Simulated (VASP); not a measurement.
Crystal: Si4Se3.

```
Si Se
1.0
     5.59786    0.00000    0.00000
    -2.79893    4.84789    0.00000
     0.00000    0.00000    5.68047
Si Se
4 3
Direct
  0.00000 0.00000 0.25968
  0.00000 0.00000 0.74032
  0.33333 0.66667 0.50000
  0.66667 0.33333 0.50000
  0.50000 0.00000 0.00000
  0.00000 0.50000 0.00000
  0.50000 0.50000 0.00000
```

The cell was generated, and may not be a known phase.

```yaml
Program: VASP 6.6.1
Task: relaxation of cell and atoms
Functional: PBE
Potentials_or_basis: VASP PAW PBE potentials, release 64 (Si, Se)
Cutoff: 500 eV
k_mesh: 4 × 4 × 3
Occupations: gaussian, width 0.2 eV
Spin: no spin polarisation
```

At the start: pressure -4.3 GPa; volume 22.02 Å³/atom.

**Question.** Where does the relaxation end?

**Answer.** Over 12 steps the energy falls by 197.4 meV/atom and the volume is 20.22 Å³/atom (-8.2 %); space group P6/mmm (No. 191, to 0.1 Å) before and after.

Step by step:
| step | energy change (eV) | largest force (eV/Å) | pressure (GPa) | volume (Å³) |
| --- | --- | --- | --- | --- |
| 1 | 0.0000 | 0.4488 | -4.31 | 154.16 |
| 2 | -0.4941 | 0.3471 | -1.01 | 141.20 |
| 3 | -0.6398 | 0.0657 | 2.03 | 133.62 |
| 4 | -0.6492 | 0.0631 | 3.27 | 131.23 |
| 5 | -0.9416 | 1.1081 | 3.74 | 130.44 |
| 6 | -0.9357 | 2.8412 | 5.89 | 129.36 |
| 7 | -0.9808 | 1.8422 | 4.56 | 129.95 |
| 8 | -1.2683 | 0.9842 | 1.87 | 135.57 |
| 9 | -1.3405 | 1.1684 | -0.03 | 143.19 |
| 10 | -1.3775 | 0.0596 | 0.50 | 140.05 |
| 11 | -1.3788 | 0.2303 | 0.38 | 140.57 |
| 12 | -1.3819 | 0.0226 | 0.04 | 141.51 |

Final structure:
```xyz
7
Lattice="6.0285 0.0000 0.0000 -3.0143 5.2208 0.0000 0.0000 0.0000 4.4961" Properties=species:S:1:pos:R:3 pbc="T T T"
Si    0.0000    0.0000    1.1362
Si    0.0000    0.0000    3.3600
Si    0.0000    3.4806    2.2481
Si    3.0143    1.7403    2.2481
Se    3.0143    0.0000    0.0000
Se   -1.5071    2.6104    0.0000
Se    1.5071    2.6104    0.0000
```

Caveat: the k points lie up to 0.47 Å⁻¹ apart in the final cell, too coarse for converged energies and pressures of a metal; a cell axis changed by over 15 % at a fixed basis, so the end point is rough.

The PBE cell relaxation behind this (7 atoms in its input) took 4.8 min of wall time on one MPI rank of Intel Xeon 8481C. Command: `mpirun -np 1 vasp_std > vasp.out`. The host was shared, so the time is rough.
